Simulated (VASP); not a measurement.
# Zr2Ge (Fd-3m) in VASP: further runs

Runs on Zr2Ge. Level: PBE. Tasks: relaxation of cell and atoms, single point.

Everything below comes from runs of VASP 6.6.1. Logs are shortened: lines on timing, memory, paths and dates and some standing lists are left out, and cuts for length are marked.

## (1) The cell of the first run

Symmetry: Fd-3m, No. 227, cubic system. The conventional cell has a = 7.401 Å, b = 7.401 Å, c = 7.401 Å, α = 90.00°, β = 90.00°, γ = 90.00°. Zr (site symmetry -3m) has 6 Zr at 2.62 Å and 6 Ge at 3.07 Å within 3.5 Å. Ge (site symmetry -43m) has 12 Zr at 3.07 Å and 4 Ge at 3.20 Å within 4.0 Å.

## (2) Relaxation of cell and atoms, PBE

File INCAR:

```
PREC     = Accurate       # precision mode
ENCUT    = 620            # plane-wave cutoff, eV
EDIFF    = 1E-7           # SCF threshold, eV
ISMEAR   = 0              # smearing method
SIGMA    = 0.1            # smearing width, eV
LREAL    = F              # projectors in reciprocal space
LASPH    = T              # aspherical terms in the spheres
NELM     = 300            # most SCF steps
ALGO     = All            # electronic algorithm
ISIF     = 3              # what is computed and relaxed
LWAVE    = F              # write WAVECAR
LCHARG   = F              # write CHGCAR
GGA      = PE             # functional
IBRION   = 2              # ionic algorithm
NSW      = 90             # ionic steps
EDIFFG   = -0.04          # ionic threshold
GGA_COMPAT= F            
NELMIN   = 4            
ISEARCH  = 1            
KPAR     = 4
```

File KPOINTS:

```
regular mesh
0
Gamma
  4 4 4
```

File POSCAR:

```
Zr2Ge
1.0
    0.0000000000      3.7004145513      3.7004145513
    3.7004145513      0.0000000000      3.7004145513
    3.7004145513      3.7004145513      0.0000000000
Zr Ge
4 2
Direct
    0.6250000000      0.6250000000      0.6250000000
    0.1250000000      0.6250000000      0.6250000000
    0.6250000000      0.6250000000      0.1250000000
    0.6250000000      0.1250000000      0.6250000000
    0.0000000000      0.0000000000      0.0000000000
    0.2500000000      0.2500000000      0.2500000000
```

Potentials or basis: VASP PAW PBE potentials, release 64 (Zr_sv, Ge_d).

Launch:

```
$ cat potpaw_PBE.64/Zr_sv/POTCAR potpaw_PBE.64/Ge_d/POTCAR > POTCAR
$ mpirun -np 4 vasp_std > vasp.out
```

OUTCAR:

```text
PREC = Accurate
   ENCUT = 620
   EDIFF = 1E-7
   ISMEAR = 0
   LREAL = F
   LASPH = T
   NELM = 300
   ISIF = 3
   GGA = PE
   IBRION = 2
   NSW = 90
   EDIFFG = -0.04
   NELMIN = 4

 ion  position               nearest neighbor table
   1  0.625  0.625  0.625-   2 2.62   3 2.62   4 2.62   3 2.62   4 2.62   2 2.62   6 3.07   5 3.07
                             6 3.07   5 3.07   6 3.07   5 3.07
   2  0.125  0.625  0.625-   1 2.62   3 2.62   4 2.62   1 2.62   3 2.62   4 2.62   5 3.07   6 3.07
                             5 3.07   5 3.07   6 3.07   6 3.07
   3  0.625  0.625  0.125-   1 2.62   1 2.62   2 2.62   4 2.62   4 2.62   2 2.62   6 3.07   5 3.07
                             6 3.07   5 3.07   6 3.07   5 3.07
   4  0.625  0.125  0.625-   1 2.62   3 2.62   1 2.62   2 2.62   3 2.62   2 2.62   5 3.07   6 3.07
                             5 3.07   6 3.07   6 3.07   5 3.07
   5  0.000  0.000  0.000-   1 3.07   3 3.07   4 3.07   1 3.07   2 3.07   3 3.07   1 3.07   2 3.07
                             4 3.07   2 3.07   3 3.07   4 3.07
   6  0.250  0.250  0.250-   2 3.07   3 3.07   4 3.07   1 3.07   2 3.07   4 3.07   1 3.07   2 3.07
                             3 3.07   1 3.07   3 3.07   4 3.07

  LATTYP: Found a face centered cubic cell.
 ALAT       =     7.4008291026

  Lattice vectors:

 A1 = (   0.0000000000,   3.7004145513,   3.7004145513)
 A2 = (   3.7004145513,   0.0000000000,   3.7004145513)
 A3 = (   3.7004145513,   3.7004145513,   0.0000000000)

Analysis of symmetry for initial positions (statically):
=====================================================================
 Subroutine PRICEL returns:
 Original cell was already a primitive cell.

 Routine SETGRP: Setting up the symmetry group for a
 face centered cubic supercell.

 Subroutine GETGRP returns: Found 48 space group operations
 (whereof 24 operations were pure point group operations)
 out of a pool of 48 trial point group operations.

The static configuration has the point symmetry T_d .
 The point group associated with its full space group is O_h .

Analysis of symmetry for dynamics (positions and initial velocities):
=====================================================================
 Subroutine PRICEL returns:
 Original cell was already a primitive cell.

 Routine SETGRP: Setting up the symmetry group for a
 face centered cubic supercell.

 Subroutine GETGRP returns: Found 48 space group operations
 (whereof 24 operations were pure point group operations)
 out of a pool of 48 trial point group operations.

The dynamic configuration has the point symmetry T_d .
 The point group associated with its full space group is O_h .

 Subroutine INISYM returns: Found 48 space group operations
 (whereof 24 operations are pure point group operations),
 and found     1 'primitive' translations

----------------------------------------------------------------------------------------

                                     Primitive cell

  volume of cell :     101.3401

  direct lattice vectors                    reciprocal lattice vectors
     0.000000000  3.700414551  3.700414551    -0.135119996  0.135119996  0.135119996
     3.700414551  0.000000000  3.700414551     0.135119996 -0.135119996  0.135119996
     3.700414551  3.700414551  0.000000000     0.135119996  0.135119996 -0.135119996

  length of vectors
     5.233176445  5.233176445  5.233176445     0.234034698  0.234034698  0.234034698

  position of ions in fractional coordinates (direct lattice)
     0.625000000  0.625000000  0.625000000
     0.125000000  0.625000000  0.625000000
     0.625000000  0.625000000  0.125000000
     0.625000000  0.125000000  0.625000000
     0.000000000  0.000000000  0.000000000
     0.250000000  0.250000000  0.250000000

  ion indices of the primitive-cell ions
   primitive index   ion index
                 1           1
                 2           2
                 3           3
                 4           4
                 5           5
                 6           6

----------------------------------------------------------------------------------------

 KPOINTS: regular mesh

Automatic generation of k-mesh.
 Grid dimensions read from file:
 generate k-points for:    4    4    4

 Generating k-lattice:

  Cartesian coordinates                     Fractional coordinates (reciprocal lattice)
    -0.033779999  0.033779999  0.033779999     0.250000000  0.000000000  0.000000000
     0.033779999 -0.033779999  0.033779999     0.000000000  0.250000000  0.000000000
     0.033779999  0.033779999 -0.033779999     0.000000000  0.000000000  0.250000000

  Length of vectors
     0.058508675  0.058508675  0.058508675

  Shift w.r.t. Gamma in fractional coordinates (k-lattice)
     0.000000000  0.000000000  0.000000000

 Subroutine IBZKPT returns following result:
 ===========================================

 Found      8 irreducible k-points:

 Following reciprocal coordinates:
            Coordinates               Weight
  0.000000  0.000000  0.000000      1.000000
  0.250000  0.000000  0.000000      8.000000
  0.500000  0.000000  0.000000      4.000000
  0.250000  0.250000  0.000000      6.000000
  0.500000  0.250000  0.000000     24.000000
 -0.250000  0.250000  0.000000     12.000000
  0.500000  0.500000  0.000000      3.000000
 -0.250000  0.500000  0.250000      6.000000
   k-points           NKPTS =      8   k-points in BZ     NKDIM =      8   number of bands    NBANDS=     45
   number of dos      NEDOS =    301   number of ions     NIONS =      6
   total plane-waves  NPLWV =  74088
   dimension x,y,z NGX =    42 NGY =   42 NGZ =   42
   dimension x,y,z NGXF=    84 NGYF=   84 NGZF=   84
   ions per type =               4   2
   NGX,Y,Z   is equivalent  to a cutoff of  13.34, 13.34, 13.34 a.u.
   NGXF,Y,Z  is equivalent  to a cutoff of  26.68, 26.68, 26.68 a.u.
 SYSTEM =  unknown system
   PREC   = accura    normal or accurate (medium, high low for compatibility)
   ISTART =      0    job   : 0-new  1-cont  2-samecut
   ICHARG =      2    charge: 1-file 2-atom 10-const
   ISPIN  =      1    spin polarized calculation?
   LNONCOLLINEAR =      F non collinear calculations
   LSORBIT =      F    spin-orbit coupling
   LASPH  =      T    aspherical Exc in radial PAW
   ENCUT  =  620.0 eV  45.57 Ry    6.75 a.u.  10.62 10.62 10.62*2*pi/ulx,y,z
   NELM   =    300;   NELMIN=  4; NELMDL= -5     # of ELM steps
   EDIFF  = 0.1E-06   stopping-criterion for ELM
   LREAL  =      F    real-space projection
   EDIFFG = -.4E-01   stopping-criterion for IOM
   NSW    =     90    number of steps for IOM
   IBRION =      2    ionic relax: 0-MD 1-quasi-New 2-CG
   NFREE  =      1    steps in history (QN), initial steepest desc. (CG)
   ISIF   =      3    stress and relaxation
   ISYM   =      2    0-nonsym 1-usesym 2-fastsym
   POTIM  = 0.5000    time-step for ionic-motion
   TEBEG  =    0.0;   TEEND  =   0.0 temperature during run
   PSTRESS=    0.0 pullay stress
   NELECT =      76.0000    total number of electrons
   NUPDOWN=      -1.0000    fix difference up-down
   EMIN   =  10.00;   EMAX   =-10.00  energy-range for DOS
   EFERMI =   0.00;   METHOD = LEGACY
   ISMEAR =     0;   SIGMA  =   0.10  broadening in eV -4-tet -1-fermi 0-gaus
   EFERMI_NEDOS =   21; number of points for ismear=-14 and -15
   IALGO  =     58    algorithm
   IMIX   =      4    mixing-type and parameters
     AMIX     =   0.40;   BMIX     =  1.00
     AMIX_MAG =   1.60;   BMIX_MAG =  1.00
  volume/ion in A,a.u.               =      16.89       113.98
  Fermi-wavevector in a.u.,A,eV,Ry     =   1.487370  2.810722 30.099749  2.212269
  Thomas-Fermi vector in A             =   2.600539
   LORBIT       =      0    0 simple, 1 ext, 2 COOP (PROOUT), +10 PAW based schemes
   GGA     = PE    functional components
   LHFCALC =     F    Hartree Fock is set to
   AEXX    =    0.0000 exact exchange contribution
   IVDW    =     0    specifies the selected vdW correction
   LEPSILON=     F    determine dielectric tensor
   LRPA    =     F    only Hartree local field effects (RPA)
 conjugate gradient relaxation of ions
 non-spin polarized calculation
 Gauss-broadening in eV      SIGMA  =   0.10
  energy-cutoff  :      620.00
  volume of cell :      101.34
 maximum number of plane-waves:      3584
   NGX = 21   NGY = 21   NGZ = 21

--------------------------------------- Ionic step        1  -------------------------------------------

 number of electron      76.0000004 magnetization

 Free energy of the ion-electron system (eV)
  ---------------------------------------------------
  ext. energy  EPLUGINS =         0.00000000
  ---------------------------------------------------
  free energy    TOTEN  =       -39.65207127 eV

  energy without entropy =      -39.62793845  energy(sigma->0) =      -39.64000486

 E-fermi :  11.2849     XC(G=0): -12.3128

 val. band max:       11.2556423114   @ k =  -0.2500   0.2500   0.0000
 cond. band min:      11.3316434532   @ k =   0.5000   0.0000   0.0000
 fundamental gap:      0.0760011417
 Fermi energy:        11.2848673452

 k-point     1 :       0.0000    0.0000    0.0000
  band No.  band energies     occupation
      1     -37.4754      2.00000
      2     -36.6150      2.00000
      3     -36.6150      2.00000
      4     -36.6150      2.00000
      5     -17.9825      2.00000
      6     -16.2234      2.00000
[... 475 lines left out ...]
 POSITION                                       TOTAL-FORCE (eV/Angst)
 -----------------------------------------------------------------------------------
      5.00907      5.00907      5.00907        -0.000000     -0.000000     -0.000000
      5.00907      3.00544      3.00544        -0.000000     -0.000000     -0.000000
      3.00544      3.00544      5.00907        -0.000000     -0.000000     -0.000000
      3.00544      5.00907      3.00544        -0.000000     -0.000000     -0.000000
      0.00000      0.00000      0.00000         0.000000      0.000000      0.000000
      2.00363      2.00363      2.00363        -0.000000     -0.000000     -0.000000
 -----------------------------------------------------------------------------------
    total drift:                                0.000000      0.000000      0.000000

  FREE ENERGIE OF THE ION-ELECTRON SYSTEM (eV)
  ---------------------------------------------------
  free  energy   TOTEN  =       -41.7851867741 eV

  energy  without entropy=      -41.7613238182  energy(sigma->0) =      -41.77325530

--------------------------------------- Ionic step        4  -------------------------------------------

 number of electron      75.9999996 magnetization

 Free energy of the ion-electron system (eV)
  ---------------------------------------------------
  ext. energy  EPLUGINS =         0.00000000
  ---------------------------------------------------
  free energy    TOTEN  =       -41.78567504 eV

  energy without entropy =      -41.76189620  energy(sigma->0) =      -41.77378562

 E-fermi :   8.3638     XC(G=0): -11.1497

 val. band max:        8.3599633921   @ k =   0.5000   0.5000   0.0000
 cond. band min:       8.4213673726   @ k =  -0.2500   0.2500   0.0000
 fundamental gap:      0.0614039805
 Fermi energy:         8.3637786368

 k-point     1 :       0.0000    0.0000    0.0000
  band No.  band energies     occupation
      1     -40.3172      2.00000
      2     -39.9333      2.00000
      3     -39.9333      2.00000
      4     -39.9333      2.00000
      5     -19.7204      2.00000
      6     -18.7856      2.00000
[... 386 lines left out ...]
 VOLUME and BASIS-vectors are now :
 -----------------------------------------------------------------------------
  energy-cutoff  :      620.00
  volume of cell :      128.11
      direct lattice vectors                 reciprocal lattice vectors
     0.000000000  4.001115421  4.001115421    -0.124965153  0.124965153  0.124965153
     4.001115421  0.000000000  4.001115421     0.124965153 -0.124965153  0.124965153
     4.001115421  4.001115421  0.000000000     0.124965153  0.124965153 -0.124965153

 POSITION                                       TOTAL-FORCE (eV/Angst)
 -----------------------------------------------------------------------------------
      5.00139      5.00139      5.00139         0.000000      0.000000      0.000000
      5.00139      3.00084      3.00084         0.000000      0.000000      0.000000
      3.00084      3.00084      5.00139         0.000000      0.000000      0.000000
      3.00084      5.00139      3.00084         0.000000      0.000000      0.000000
      0.00000      0.00000      0.00000         0.000000      0.000000      0.000000
      2.00056      2.00056      2.00056        -0.000000     -0.000000     -0.000000
 -----------------------------------------------------------------------------------
    total drift:                                0.000000      0.000000      0.000000

  FREE ENERGIE OF THE ION-ELECTRON SYSTEM (eV)
  ---------------------------------------------------
  free  energy   TOTEN  =       -41.7856750410 eV

  energy  without entropy=      -41.7618961946  energy(sigma->0) =      -41.77378562

 reached required accuracy - stopping structural energy minimisation
```

It took 4.7 min on 4 MPI ranks of Intel Xeon Platinum 8488C (Sapphire Rapids), shared host; peak memory 0.3 GiB.

Results:

- Free energy: -41.7857 eV
- Relaxed volume: 21.35 Å³/atom
- Relaxed cell: a = 5.658 Å, b = 5.658 Å, c = 5.658 Å, α = 60.00°, β = 60.00°, γ = 60.00°
- Space group after relaxing (to 0.1 Å): Fd-3m (No. 227)
- Energy gained by relaxing: 355.6 meV/atom
- Ionic steps: 4
- Pressure after relaxing: 0.1 GPa
- Band gap on the k mesh: zero (bands 38 and 39 overlap by 0.80 eV)

The path:
| step | energy change (eV) | largest force (eV/Å) | pressure (GPa) | volume (Å³) |
| --- | --- | --- | --- | --- |
| 1 | 0.0000 | 0.0000 | 31.11 | 101.34 |
| 2 | -0.9776 | 0.0000 | -10.34 | 157.45 |
| 3 | -2.1331 | 0.0000 | -0.31 | 128.70 |
| 4 | -2.1336 | 0.0000 | 0.05 | 128.11 |

Final structure:
```
Zr Ge
1.0
     0.00000    4.00112    4.00112
     4.00112    0.00000    4.00112
     4.00112    4.00112    0.00000
Zr Ge
4 2
Direct
  0.62500 0.62500 0.62500
  0.12500 0.62500 0.62500
  0.62500 0.62500 0.12500
  0.62500 0.12500 0.62500
  0.00000 0.00000 0.00000
  0.25000 0.25000 0.25000
```

Levels at points of the mesh, in eV from the Fermi level:
| k point | band 36 | band 37 | band 38 | band 39 | band 40 | band 41 |
| --- | --- | --- | --- | --- | --- | --- |
| (0.00, 0.00, 0.00) | -0.82 | -0.82 | -0.24 | -0.24 | -0.24 | 1.88 |
| (0.50, 0.00, 0.00) | -1.06 | -0.35 | 0.57 | 0.79 | 0.79 | 0.83 |
| (0.50, 0.50, 0.00) | -1.38 | 0.00 | 0.00 | 0.87 | 0.87 | 1.17 |

Caveat: the k points lie up to 0.34 Å⁻¹ apart in the final cell, too coarse for converged energies and pressures of a metal; the volume moved by over 15 % at a fixed basis, so the end points are rough.

## (3) Single point, PBE

This run uses another cell than the first one, of 21.72 Å³/atom.

File INCAR:

```
PREC = Accurate
ENCUT = 620
EDIFF = 1E-6
ISMEAR = 0
SIGMA = 0.1
LREAL = F
LASPH = T
NELM = 300
ALGO = All
ISIF = 2
LWAVE = F
LCHARG = F
GGA = PE
NBANDS = 47
GGA_COMPAT = F
ISEARCH = 1
KPAR = 4
```

File KPOINTS:

```
Automatic mesh
0
Gamma
  8 8 8
```

File POSCAR:

```
Zr2Ge
1.0
    0.0000000000      4.0240718427      4.0240718427
    4.0240718427      0.0000000000      4.0240718427
    4.0240718427      4.0240718427      0.0000000000
Zr Ge
4 2
Direct
    0.1250000000      0.1250000000      0.1250000000
    0.6250000000      0.1250000000      0.1250000000
    0.1250000000      0.1250000000      0.6250000000
    0.1250000000      0.6250000000      0.1250000000
    0.5000000000      0.5000000000      0.5000000000
    0.7500000000      0.7500000000      0.7500000000
```

Potentials or basis: VASP PAW PBE potentials, release 64 (Zr_sv, Ge_d).

Launch:

```
$ cat potpaw_PBE.64/Zr_sv/POTCAR potpaw_PBE.64/Ge_d/POTCAR > POTCAR
$ mpirun -np 4 vasp_std > vasp.out
```

Wall time 3.3 min (4 MPI ranks of Intel Xeon Platinum 8488C (Sapphire Rapids), shared host); peak memory 0.61 GiB.

It converged, with:

```
Free energy            : -41.6785 eV
Pressure               : 0.1 GPa
Band gap on the k mesh : zero (bands 38 and 39 overlap by 0.77 eV)
```

Levels at points of the mesh, in eV from the Fermi level:
| k point | band 36 | band 37 | band 38 | band 39 | band 40 | band 41 |
| --- | --- | --- | --- | --- | --- | --- |
| (0.00, 0.00, 0.00) | -0.77 | -0.77 | -0.19 | -0.19 | -0.19 | 1.80 |
| (0.50, 0.00, 0.00) | -1.01 | -0.33 | 0.57 | 0.82 | 0.82 | 0.83 |
| (0.50, 0.50, 0.00) | -1.30 | 0.01 | 0.01 | 0.87 | 0.87 | 1.17 |

The gap in the log of VASP goes by the Fermi energy; the results here count the filled bands.